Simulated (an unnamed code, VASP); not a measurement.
## One calculation of BaTe, two programs

File POSCAR:

```
BaTe
1.0
    0.1024392185      3.5323868441      3.5323868441
    3.5323868441      0.1024392185      3.5323868441
    3.6348260626      3.6348260626      0.0000000000
Ba Te
1 1
Direct
    0.0000000000      0.0000000000      0.0000000000
    0.5000000000      0.5000000000      0.5000000000
```

Contents of INCAR.step1:

```
SYSTEM = BaTe
PREC = Accurate ; ENCUT = 520
ISMEAR = 0 ; SIGMA = 0.01
LREAL = .FALSE. ; LASPH = .TRUE.
NELM = 100 ; NBANDS = 15
GGA = PE ; ALGO = Normal
EDIFF = 1E-4 ; LWAVE = .TRUE.
LCHARG = .FALSE.
```

Contents of INCAR.step2:

```
SYSTEM = BaTe
PREC = Accurate ; ENCUT = 520
EDIFF = 1E-6 ; ISMEAR = 0
SIGMA = 0.01 ; LREAL = .FALSE.
LASPH = .TRUE. ; NELM = 100
ALGO = Normal ; ISIF = 2
LWAVE = .FALSE. ; LCHARG = .FALSE.
METAGGA = R2SCAN ; LMIXTAU = .TRUE.
NBANDS = 15 ; ISTART = 1
```

KPOINTS

```
regular mesh
0
G
  6 6 6
  0 0 0
```

Input for the unnamed code:

```yaml
crystal:
  lattice:
    - [0.1024392185, 3.5323868441, 3.5323868441]
    - [3.5323868441, 0.1024392185, 3.5323868441]
    - [3.6348260626, 3.6348260626, 0.0]
  atoms:
    - { symbol: Ba, position: [0.0, 0.0, 0.0] }
    - { symbol: Te, position: [0.5, 0.5, 0.5] }
kpoints:
  mp_grid: { grid: [6, 6, 6] }
  band_path:
    path:
      - [0.0, 0.0, 0.0]
      - [0.5, 0.0, 0.5]
      - [0.625, 0.25, 0.625]
      - [0.375, 0.375, 0.75]
      - [0.5, 0.5, 0.5]
      - [0.5, 0.25, 0.75]
    npoints: 1
hamiltonian:
  xc: r2scan
scf:
  occupations: { method: fixed }
  n_extra_bands: 4
output:
  forces: true
  stress: true
  eigenvalues: true
```

Change from the starting cell: shear_xy strain +5.8%.

Alike in both runs: task single point; functional r2SCAN; k mesh 6 × 6 × 6; no spin polarisation.

|  | VASP | unnamed code |
| --- | --- | --- |
| version | VASP 6.6.1 | unnamed code |
| potentials or method | VASP PAW PBE potentials, release 64 (Ba_sv, Te) | plane waves, PAW |
| plane-wave cutoff (eV) | 520 | 500 |
| occupations | gaussian, width 0.01 eV | fixed |
| valence electrons in the cell | 16 | 26 |

```tsv
	VASP	unnamed code	unnamed code less VASP
gap on the k mesh at the Fermi level (eV)	1.81	1.88	+0.074
pressure (GPa)	0.3	0.0	-0.32
traceless stress, the component that is largest in VASP (GPa)	-0.70	-0.71	-0.004
```

VASP's potentials were made for PBE, not for r2SCAN. VASP's potentials hold 16 valence electrons a cell and the unnamed code's 26, so a difference there can come from the potentials and not from the codes.

Spin-orbit coupling is off throughout.
